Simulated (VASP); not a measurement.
# Sn5PbSe6 (P4/mmm) in VASP: single point with PBE

Aim: the single point of Sn5PbSe6 with PBE.

Program: VASP 6.6.1. These are calculated values, not measurements. Logs are shortened: lines on timing, memory, paths and dates and some standing lists are left out, and cuts for length are marked.

### Step 1. The cell of the first run

It takes space group P4/mmm (No. 123, tetragonal). The conventional cell has a = 4.304 Å, b = 4.304 Å, c = 18.265 Å, α = 90.00°, β = 90.00°, γ = 90.00°. Within 4.0 Å of Sn (site symmetry 4mm) lie 6 Se at 3.00 to 3.04 Å. Sn (site symmetry 4mm) has 6 Se at 3.03 to 3.07 Å within 4.0 Å. Within 4.0 Å of Sn (site symmetry 4/mmm) lie 6 Se at 3.04 Å. Within 4.0 Å of Pb (site symmetry 4/mmm) lie 6 Se at 3.04 to 3.10 Å. Within 4.0 Å of Se (site symmetry 4mm) lie 5 Sn at 3.00 to 3.04 Å and 1 Pb at 3.10 Å. Se (site symmetry 4/mmm) has 4 Pb at 3.04 Å and 2 Sn at 3.07 Å within 4.0 Å. Se (site symmetry 4mm) has 6 Sn at 3.03 to 3.04 Å within 4.0 Å. Within 4.0 Å of Se (site symmetry 4/mmm) lie 6 Sn at 3.03 to 3.04 Å.

### Step 2. Single point, PBE

Contents of INCAR:

```
SYSTEM = Sn5PbSe6
  ALGO = Normal
  EDIFF = 1E-6
  ENCUT = 500
  GGA = PE
  GGA_COMPAT = .FALSE.
  ISIF = 2
  ISMEAR = 0
  LASPH = .TRUE.
  LCHARG = .TRUE.
  LELF = .TRUE.
  LREAL = .FALSE.
  LVHAR = .TRUE.
  LWAVE = .FALSE.
  NBANDS = 72
  NELM = 120
  PREC = Accurate
  SIGMA = 0.02
```

Contents of KPOINTS:

```
k-points
0
G
  8 8 2
  0 0 0
```

Contents of POSCAR:

```
Sn5PbSe6
1.0
    4.3042221559      0.0000000000      0.0000000000
    0.0000000000      4.3042221559      0.0000000000
    0.0000000000      0.0000000000     18.2654223526
Sn Pb Se
5 1 6
Direct
    0.0000000000      0.0000000000      0.8342817692
    0.5000000000      0.5000000000      0.6679877655
    0.5000000000      0.5000000000      0.3320122345
    0.0000000000      0.0000000000      0.1657182308
    0.5000000000      0.5000000000      0.0000000000
    0.0000000000      0.0000000000      0.5000000000
    0.0000000000      0.0000000000      0.6699180897
    0.5000000000      0.5000000000      0.5000000000
    0.0000000000      0.0000000000      0.3300819103
    0.5000000000      0.5000000000      0.1662333624
    0.0000000000      0.0000000000      0.0000000000
    0.5000000000      0.5000000000      0.8337666376
```

Potentials or basis: VASP PAW PBE potentials, release 64 (Sn_d, Pb_d, Se).

Command:

```sh
cat potpaw_PBE.64/Sn_d/POTCAR potpaw_PBE.64/Pb_d/POTCAR potpaw_PBE.64/Se/POTCAR > POTCAR
mpirun -np 1 vasp_std > vasp.out
```

OUTCAR:

```text
SYSTEM = Sn5PbSe6
   EDIFF = 1E-6
   ENCUT = 500
   GGA = PE
   ISIF = 2
   ISMEAR = 0
   LASPH = .TRUE.
   LREAL = .FALSE.
   NELM = 120
   PREC = Accurate

 ion  position               nearest neighbor table
   1  0.000  0.000  0.834-   7 3.00  11 3.03  12 3.04  12 3.04  12 3.04  12 3.04
   2  0.500  0.500  0.668-  12 3.03   7 3.04   7 3.04   7 3.04   7 3.04   8 3.07
   3  0.500  0.500  0.332-  10 3.03   9 3.04   9 3.04   9 3.04   9 3.04   8 3.07
   4  0.000  0.000  0.166-   9 3.00  11 3.03  10 3.04  10 3.04  10 3.04  10 3.04
   5  0.500  0.500  0.000-  10 3.04  12 3.04  11 3.04  11 3.04  11 3.04  11 3.04
   6  0.000  0.000  0.500-   8 3.04   8 3.04   8 3.04   8 3.04   9 3.10   7 3.10
   7  0.000  0.000  0.670-   1 3.00   2 3.04   2 3.04   2 3.04   2 3.04   6 3.10
   8  0.500  0.500  0.500-   6 3.04   6 3.04   6 3.04   6 3.04   2 3.07   3 3.07
   9  0.000  0.000  0.330-   4 3.00   3 3.04   3 3.04   3 3.04   3 3.04   6 3.10
  10  0.500  0.500  0.166-   3 3.03   5 3.04   4 3.04   4 3.04   4 3.04   4 3.04
  11  0.000  0.000  0.000-   1 3.03   4 3.03   5 3.04   5 3.04   5 3.04   5 3.04
  12  0.500  0.500  0.834-   2 3.03   5 3.04   1 3.04   1 3.04   1 3.04   1 3.04

  LATTYP: Found a simple tetragonal cell.
 ALAT       =     4.3042221559
 C/A-ratio  =     4.2436058575

  Lattice vectors:

 A1 = (   4.3042221559,   0.0000000000,   0.0000000000)
 A2 = (   0.0000000000,   4.3042221559,   0.0000000000)
 A3 = (   0.0000000000,   0.0000000000,  18.2654223526)

Analysis of symmetry for initial positions (statically):
=====================================================================
 Subroutine PRICEL returns:
 Original cell was already a primitive cell.

 Routine SETGRP: Setting up the symmetry group for a
 simple tetragonal supercell.

 Subroutine GETGRP returns: Found 16 space group operations
 (whereof 16 operations were pure point group operations)
 out of a pool of 16 trial point group operations.

The static configuration has the point symmetry D_4h.

Analysis of symmetry for dynamics (positions and initial velocities):
=====================================================================
 Subroutine PRICEL returns:
 Original cell was already a primitive cell.

 Routine SETGRP: Setting up the symmetry group for a
 simple tetragonal supercell.

 Subroutine GETGRP returns: Found 16 space group operations
 (whereof 16 operations were pure point group operations)
 out of a pool of 16 trial point group operations.

The dynamic configuration has the point symmetry D_4h.

 Subroutine INISYM returns: Found 16 space group operations
 (whereof 16 operations are pure point group operations),
[... 130 lines left out ...]
   EFERMI =   0.00;   METHOD = LEGACY
   ISMEAR =     0;   SIGMA  =   0.02  broadening in eV -4-tet -1-fermi 0-gaus
   EFERMI_NEDOS =   21; number of points for ismear=-14 and -15
   IALGO  =     38    algorithm
   IMIX   =      4    mixing-type and parameters
     AMIX     =   0.40;   BMIX     =  1.00
     AMIX_MAG =   1.60;   BMIX_MAG =  1.00
  volume/ion in A,a.u.               =      28.20       190.30
  Fermi-wavevector in a.u.,A,eV,Ry     =   1.158765  2.189749 18.269052  1.342737
  Thomas-Fermi vector in A             =   2.295365
   LORBIT       =      0    0 simple, 1 ext, 2 COOP (PROOUT), +10 PAW based schemes
   GGA     = PE    functional components
   LHFCALC =     F    Hartree Fock is set to
   AEXX    =    0.0000 exact exchange contribution
   IVDW    =     0    specifies the selected vdW correction
   LEPSILON=     F    determine dielectric tensor
   LRPA    =     F    only Hartree local field effects (RPA)
 non-spin polarized calculation
 Gauss-broadening in eV      SIGMA  =   0.02
  energy-cutoff  :      500.00
  volume of cell :      338.39
 maximum number of plane-waves:      8640
 NGX is ok and might be reduce to    32

 number of electron     120.0000050 magnetization

 Free energy of the ion-electron system (eV)
  ---------------------------------------------------
  ext. energy  EPLUGINS =         0.00000000
  ---------------------------------------------------
  free energy    TOTEN  =       -49.25429980 eV

  energy without entropy =      -49.25429980  energy(sigma->0) =      -49.25429980

 E-fermi :   5.4404     XC(G=0):  -9.4730

 val. band max:        5.3135853242   @ k =   0.5000   0.0000   0.5000
 cond. band min:       5.5677118485   @ k =   0.5000   0.0000   0.5000
 fundamental gap:      0.2541265243
 Fermi energy:         5.4404329037

 k-point     1 :       0.0000    0.0000    0.0000
  band No.  band energies     occupation
      1     -16.3795      2.00000
      2     -16.3719      2.00000
      3     -16.3667      2.00000
      4     -16.3663      2.00000
      5     -16.3624      2.00000
      6     -16.3624      2.00000
[... 1789 lines left out ...]
     71       7.9210      0.00000
     72       7.9455      0.00000

 [... further k-points ...]

------------------------ aborting loop because EDIFF is reached ----------------------------------------

  FORCE on cell =-STRESS in cart. coord.  units (eV):
  Direction    XX          YY          ZZ          XY          YZ          ZX
  --------------------------------------------------------------------------------------
  -------------------------------------------------------------------------------------
  Total       -0.0079048     -0.0079048     -0.0183364      0.0000000      0.0000000      0.0000000
  in kB       -0.0374265     -0.0374265     -0.0868171      0.0000000      0.0000000      0.0000000
  external PRESSURE =      -0.0538901 kB  Pullay stress =       0.0000000 kB

 VOLUME and BASIS-vectors are now :
 -----------------------------------------------------------------------------
  energy-cutoff  :      500.00
  volume of cell :      338.39
      direct lattice vectors                 reciprocal lattice vectors
     4.304222156  0.000000000  0.000000000     0.232330015  0.000000000  0.000000000
     0.000000000  4.304222156  0.000000000     0.000000000  0.232330015  0.000000000
     0.000000000  0.000000000 18.265422353     0.000000000  0.000000000  0.054748255

 POSITION                                       TOTAL-FORCE (eV/Angst)
 -----------------------------------------------------------------------------------
      0.00000      0.00000     15.23851         0.000000      0.000000     -0.001794
      2.15211      2.15211     12.20108        -0.000000     -0.000000     -0.000265
      2.15211      2.15211      6.06434         0.000000      0.000000      0.000265
      0.00000      0.00000      3.02691         0.000000      0.000000      0.001794
      2.15211      2.15211      0.00000         0.000000      0.000000      0.000000
      0.00000      0.00000      9.13271         0.000000      0.000000      0.000000
      0.00000      0.00000     12.23634         0.000000      0.000000      0.001177
      2.15211      2.15211      9.13271         0.000000      0.000000      0.000000
      0.00000      0.00000      6.02909         0.000000      0.000000     -0.001177
      2.15211      2.15211      3.03632        -0.000000      0.000000      0.001776
      0.00000      0.00000      0.00000         0.000000      0.000000      0.000000
      2.15211      2.15211     15.22910         0.000000     -0.000000     -0.001776
 -----------------------------------------------------------------------------------
    total drift:                                0.000000     -0.000000      0.000000

  FREE ENERGIE OF THE ION-ELECTRON SYSTEM (eV)
  ---------------------------------------------------
  free  energy   TOTEN  =       -49.2542997989 eV

  energy  without entropy=      -49.2542997989  energy(sigma->0) =      -49.25429980
```

OSZICAR:

```text
N       E                     dE             d eps       ncg     rms          rms(c)
DAV:   1     0.141991375195E+04    0.14199E+04   -0.52348E+04  4576   0.201E+03
DAV:   2     0.224691179440E+03   -0.11952E+04   -0.11656E+04  4328   0.614E+02
DAV:   3    -0.268755052183E+02   -0.25157E+03   -0.24251E+03  5048   0.230E+02
DAV:   4    -0.494758521062E+02   -0.22600E+02   -0.22143E+02  5104   0.663E+01
DAV:   5    -0.505212905992E+02   -0.10454E+01   -0.10395E+01  5736   0.150E+01    0.718E+00
DAV:   6    -0.492333099956E+02    0.12880E+01   -0.33644E+00  5624   0.649E+00    0.427E+00
DAV:   7    -0.492521464192E+02   -0.18836E-01   -0.10817E+00  6128   0.276E+00    0.174E+00
DAV:   8    -0.492540216852E+02   -0.18753E-02   -0.14052E-01  5424   0.174E+00    0.361E-01
DAV:   9    -0.492537225175E+02    0.29917E-03   -0.17589E-02  5536   0.625E-01    0.114E-01
DAV:  10    -0.492541254288E+02   -0.40291E-03   -0.16505E-03  6024   0.187E-01    0.621E-02
DAV:  11    -0.492542955536E+02   -0.17012E-03   -0.36473E-04  5552   0.786E-02    0.145E-02
DAV:  12    -0.492542984474E+02   -0.28938E-05   -0.24709E-05  5248   0.291E-02    0.717E-03
DAV:  13    -0.492543000159E+02   -0.15685E-05   -0.68358E-06  4872   0.133E-02    0.306E-03
DAV:  14    -0.492542997989E+02    0.21702E-06   -0.42833E-07  3080   0.497E-03
   1 F= -.49254300E+02 E0= -.49254300E+02  d E =-.105203E-20
```

stdout:

```text
POSCAR found type information on POSCAR SnPbSe
 POSCAR found :  3 types and      12 ions
 scaLAPACK will be used
 LDA part: xc-table for (Slater+PW92), standard interpolation
 POSCAR, INCAR and KPOINTS ok, starting setup
 FFT: planning ... GRIDC
 FFT: planning ... GRID_SOFT
 FFT: planning ... GRID
 WAVECAR not read
 entering main loop
```

It took 6.7 min on 1 thread of Intel Xeon 6975P-C (Granite Rapids), shared host; peak memory 0.74 GiB.

What came out:

```
Free energy            : -49.2543 eV
Pressure               : 0.0 GPa
Band gap on the k mesh : 0.25 eV
```

Levels at points of the mesh, in eV from the valence-band top:
```
           k point  band 56  band 57  band 58  band 59  band 60  band 61  band 62  band 63  band 64  band 65
(0.00, 0.00, 0.00)    -2.15    -2.15    -2.15    -0.95    -0.94     1.52     1.66     3.11     3.46     3.51
(0.50, 0.00, 0.00)    -0.67    -0.40    -0.18    -0.15    -0.13     0.33     0.34     0.36     0.41     1.07
(0.50, 0.50, 0.00)    -3.54    -1.92    -1.78    -1.77    -1.68     2.48     2.51     2.59     2.59     3.13
(0.00, 0.00, 0.50)    -2.25    -1.78    -1.75    -1.70    -1.59     1.98     2.06     3.08     3.09     3.16
(0.50, 0.00, 0.50)    -0.57    -0.56    -0.53    -0.03     0.00     0.25     0.41     0.83     0.85     0.88
(0.50, 0.50, 0.50)    -2.99    -2.96    -2.90    -0.91    -0.87     1.40     1.51     3.36     3.36     3.42
```

Caveat: spin-orbit coupling is left out, which moves the levels of the heavy elements.
